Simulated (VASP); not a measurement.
# InP in VASP: single point with LDA

Aim: the single point of InP with LDA.

Program: VASP 6.6.1. These are calculated values, not measurements. Logs are shortened: lines on timing, memory, paths and dates and some standing lists are left out, and cuts for length are marked.

## (1) The cell of the first run

The cell holds a slab with vacuum, 2 atoms: a = 4.079 Å, b = 4.079 Å, c = 28.000 Å, α = 90.00°, β = 90.00°, γ = 120.00°.

## (2) Single point, LDA

File INCAR:

```
SYSTEM = InP
PREC = Accurate
ENCUT = 400
EDIFF = 1E-6
ISMEAR = 0
SIGMA = 0.02
LREAL = .FALSE.
LASPH = .TRUE.
NELM = 120
ALGO = Normal
ISIF = 2
LWAVE = .FALSE.
LCHARG = .FALSE.
LDIPOL = .TRUE.
IDIPOL = 3
DIPOL = 0.5 0.5 0.500
NBANDS = 16
GGA_COMPAT = .FALSE.
NELMDL = -8
```

File KPOINTS:

```
Automatic mesh
0
G
  9 9 1
  0 0 0
```

File POSCAR:

```
InP
1.0
    4.0790000000      0.0000000000      0.0000000000
   -2.0395000000      3.5325176220      0.0000000000
    0.0000000000      0.0000000000     28.0000000000
In P
1 1
Direct
    0.3333333333      0.6666666667      0.5000000000
    0.6666666667      0.3333333333      0.5000000000
```

Potentials or basis: VASP PAW LDA potentials, release 64 (In_d, P).

On the command line:

```console
$ cat potpaw_LDA.64/In_d/POTCAR potpaw_LDA.64/P/POTCAR > POTCAR
$ mpirun -np 1 vasp_std > vasp.out
```

OUTCAR:

```text
SYSTEM = InP
   PREC = Accurate
   ENCUT = 400
   EDIFF = 1E-6
   ISMEAR = 0
   LREAL = .FALSE.
   LASPH = .TRUE.
   NELM = 120
   ISIF = 2
   NELMDL = -8

 ion  position               nearest neighbor table
   1  0.333  0.667  0.500-   2 2.36   2 2.36   2 2.36
   2  0.667  0.333  0.500-   1 2.36   1 2.36   1 2.36

  LATTYP: Found a hexagonal cell.
 ALAT       =     4.0790000000
 C/A-ratio  =     6.8644275558

  Lattice vectors:

 A1 = (   4.0790000000,   0.0000000000,   0.0000000000)
 A2 = (  -2.0395000000,   3.5325176220,   0.0000000000)
 A3 = (   0.0000000000,   0.0000000000,  28.0000000000)

Analysis of symmetry for initial positions (statically):
=====================================================================
 Subroutine PRICEL returns:
 Original cell was already a primitive cell.

 Routine SETGRP: Setting up the symmetry group for a
 hexagonal supercell.

 Subroutine GETGRP returns: Found 12 space group operations
 (whereof 12 operations were pure point group operations)
 out of a pool of 24 trial point group operations.

The static configuration has the point symmetry D_3h.

Analysis of symmetry for dynamics (positions and initial velocities):
=====================================================================
 Subroutine PRICEL returns:
 Original cell was already a primitive cell.

 Routine SETGRP: Setting up the symmetry group for a
 hexagonal supercell.

 Subroutine GETGRP returns: Found 12 space group operations
 (whereof 12 operations were pure point group operations)
 out of a pool of 24 trial point group operations.

The dynamic configuration has the point symmetry D_3h.

 Subroutine INISYM returns: Found 12 space group operations
 (whereof 12 operations are pure point group operations),
 and found     1 'primitive' translations

----------------------------------------------------------------------------------------

                                     Primitive cell

  volume of cell :     403.4559

  direct lattice vectors                    reciprocal lattice vectors
     4.079000000  0.000000000  0.000000000     0.245158127  0.141542111  0.000000000
    -2.039500000  3.532517622  0.000000000     0.000000000  0.283084221  0.000000000
     0.000000000  0.000000000 28.000000000     0.000000000  0.000000000  0.035714286

  length of vectors
     4.079000000  4.079000000 28.000000000     0.283084221  0.283084221  0.035714286

  position of ions in fractional coordinates (direct lattice)
[... 70 lines left out ...]
   IBRION =     -1    ionic relax: 0-MD 1-quasi-New 2-CG
   NFREE  =      0    steps in history (QN), initial steepest desc. (CG)
   ISIF   =      2    stress and relaxation
   ISYM   =      2    0-nonsym 1-usesym 2-fastsym
   POTIM  = 0.5000    time-step for ionic-motion
   TEBEG  =    0.0;   TEEND  =   0.0 temperature during run
   PSTRESS=    0.0 pullay stress
   NELECT =      18.0000    total number of electrons
   NUPDOWN=      -1.0000    fix difference up-down
   EMIN   =  10.00;   EMAX   =-10.00  energy-range for DOS
   EFERMI =   0.00;   METHOD = LEGACY
   ISMEAR =     0;   SIGMA  =   0.02  broadening in eV -4-tet -1-fermi 0-gaus
   EFERMI_NEDOS =   21; number of points for ismear=-14 and -15
   IALGO  =     38    algorithm
   IMIX   =      4    mixing-type and parameters
     AMIX     =   0.40;   BMIX     =  1.00
     AMIX_MAG =   1.60;   BMIX_MAG =  1.00
  volume/ion in A,a.u.               =     201.73      1361.33
  Fermi-wavevector in a.u.,A,eV,Ry     =   0.580631  1.097234  4.586966  0.337132
  Thomas-Fermi vector in A             =   1.624815
   LORBIT       =      0    0 simple, 1 ext, 2 COOP (PROOUT), +10 PAW based schemes
   GGA     = CA    functional components
   LHFCALC =     F    Hartree Fock is set to
   AEXX    =    0.0000 exact exchange contribution
   IVDW    =     0    specifies the selected vdW correction
   LEPSILON=     F    determine dielectric tensor
   LRPA    =     F    only Hartree local field effects (RPA)
 non-spin polarized calculation
 Gauss-broadening in eV      SIGMA  =   0.02
  energy-cutoff  :      400.00
  volume of cell :      403.46
 maximum number of plane-waves:      7379
 NGX is ok and might be reduce to    28
   NGX = 13   NGY = 13   NGZ = 91

 number of electron      17.9999990 magnetization

 dipolmoment           0.000000      0.000000      0.000000 electrons x Angstroem

 Free energy of the ion-electron system (eV)
  ---------------------------------------------------
  ext. energy  EPLUGINS =         0.00000000
  ---------------------------------------------------
  free energy    TOTEN  =        -8.45948640 eV

  energy without entropy =       -8.45948640  energy(sigma->0) =       -8.45948640

 E-fermi :  -3.9711     XC(G=0):  -1.6179

 val. band max:       -4.0764573686   @ k =   0.3333   0.3333   0.0000
 cond. band min:      -2.9745478261   @ k =   0.0000   0.0000   0.0000
 fundamental gap:      1.1019095425
 Fermi energy:        -3.9710812702

 k-point     1 :       0.0000    0.0000    0.0000
  band No.  band energies     occupation
      1     -18.5972      2.00000
      2     -18.4476      2.00000
      3     -18.4476      2.00000
      4     -18.2017      2.00000
      5     -18.2017      2.00000
      6     -14.7257      2.00000
[... 205 lines left out ...]
      3     -18.3366      2.00000
      4     -18.2387      2.00000
      5     -18.2246      2.00000
      6     -12.9247      2.00000
[... 8 lines left out ...]
     15       3.9795      0.00000
     16       4.2902      0.00000

------------------------ aborting loop because EDIFF is reached ----------------------------------------

 vacuum level on the upper side and lower side of the slab       (xc-potential included)        -0.009        -0.009

  FORCE on cell =-STRESS in cart. coord.  units (eV):
  Direction    XX          YY          ZZ          XY          YZ          ZX
  --------------------------------------------------------------------------------------
  -------------------------------------------------------------------------------------
  Total        2.2019332      2.2019332     -0.0172038      0.0000000      0.0000000      0.0000000
  in kB        8.7441712      8.7441712     -0.0683185      0.0000000      0.0000000      0.0000000
  external PRESSURE =       5.8066746 kB  Pullay stress =       0.0000000 kB

 VOLUME and BASIS-vectors are now :
 -----------------------------------------------------------------------------
  energy-cutoff  :      400.00
  volume of cell :      403.46
      direct lattice vectors                 reciprocal lattice vectors
     4.079000000  0.000000000  0.000000000     0.245158127  0.141542111  0.000000000
    -2.039500000  3.532517622  0.000000000     0.000000000  0.283084221  0.000000000
     0.000000000  0.000000000 28.000000000     0.000000000  0.000000000  0.035714286

 POSITION                                       TOTAL-FORCE (eV/Angst)
 -----------------------------------------------------------------------------------
     -0.00000      2.35501     14.00000         0.000000      0.000000      0.000000
      2.03950      1.17751     14.00000         0.000000     -0.000000      0.000000
 -----------------------------------------------------------------------------------
    total drift:                               -0.000000      0.000000     -0.000000

  FREE ENERGIE OF THE ION-ELECTRON SYSTEM (eV)
  ---------------------------------------------------
  free  energy   TOTEN  =        -8.4594864029 eV

  energy  without entropy=       -8.4594864029  energy(sigma->0) =       -8.45948640

 vacuum level on the upper side and lower side of the slab         1.250         1.250
```

OSZICAR:

```text
N       E                     dE             d eps       ncg     rms          rms(c)
DAV:   1     0.968905448938E+02    0.96891E+02   -0.59660E+03   464   0.625E+02
DAV:   2     0.520183009990E-01   -0.96839E+02   -0.93999E+02   464   0.194E+02
DAV:   3    -0.892058755438E+01   -0.89726E+01   -0.89280E+01   472   0.652E+01
[... 19 lines left out ...]
DAV:  23    -0.845947984225E+01   -0.64572E-05   -0.20538E-07   400   0.255E-03    0.234E-03
DAV:  24    -0.845948399051E+01   -0.41483E-05   -0.99249E-08   384   0.121E-03    0.958E-04
DAV:  25    -0.845948530601E+01   -0.13155E-05   -0.37608E-08   392   0.228E-03    0.167E-04
DAV:  26    -0.845948631361E+01   -0.10076E-05   -0.21095E-08   360   0.749E-04    0.444E-04
DAV:  27    -0.845948640287E+01   -0.89254E-07   -0.12160E-09   424   0.293E-04
   1 F= -.84594864E+01 E0= -.84594864E+01  d E =-.244823E-15
```

Run time: 2.1 min. Hardware: 1 thread of Intel Xeon (Emerald Rapids), shared host; peak memory 0.31 GiB.

What came out:

- Free energy: -8.4595 eV
- Band gap on the k mesh: 1.10 eV (least direct gap 1.52 eV)

Caveat: spin-orbit coupling is left out, which moves the levels of the heavy elements.
